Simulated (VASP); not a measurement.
# TaN: single point with LDA

TaN:

```xyz
2
Lattice="2.9399 0.0000 0.0000 -1.4700 2.5461 0.0000 0.0000 0.0000 2.8902" Properties=species:S:1:pos:R:3 pbc="T T T"
Ta    0.0000    0.0000    1.5451
N     1.4700    0.8487    0.0000
```

```json
{"Program": "VASP 6.6.1", "Task": "single point", "Functional": "LDA", "Potentials or basis": "VASP PAW LDA potentials, release 64 (Ta_pv, N)", "Cutoff": "600 eV", "k mesh": "15 × 15 × 13", "Occupations": "fermi-dirac, width 0.1 eV", "Spin": "no spin polarisation"}
```

The pressure is -9.1 GPa, the largest force is 1.349 eV/Å and the band gap on the k mesh is zero (bands 8 and 9 overlap by 0.44 eV).

Forces on the atoms (eV/Å):
```
Ta   0.000  0.000 -1.349
N    0.000  0.000  1.349
```

Stress tensor (GPa, compression positive):
```
 -8.47   0.00   0.00
  0.00  -8.47   0.00
  0.00   0.00 -10.34
```

Levels at points of the mesh, in eV from the Fermi level:
```csv
k point,band 4,band 5,band 6,band 7,band 8,band 9,band 10,band 11,band 12,band 13
"(0.00, 0.00, 0.00)",-17.51,-4.58,-4.58,-4.53,-2.49,2.34,3.36,3.36,4.19,4.19
```

Wall time 84 s on 1 thread of Intel(R) Xeon(R) Processor (Emerald Rapids) (shared host), peak memory 0.23 GiB.

Caveat: the cell stands under tension; spin-orbit coupling is left out, which moves the levels of the heavy elements; forces of over 1 eV/Å act on the atoms, so gaps and moduli don't describe the material at rest.
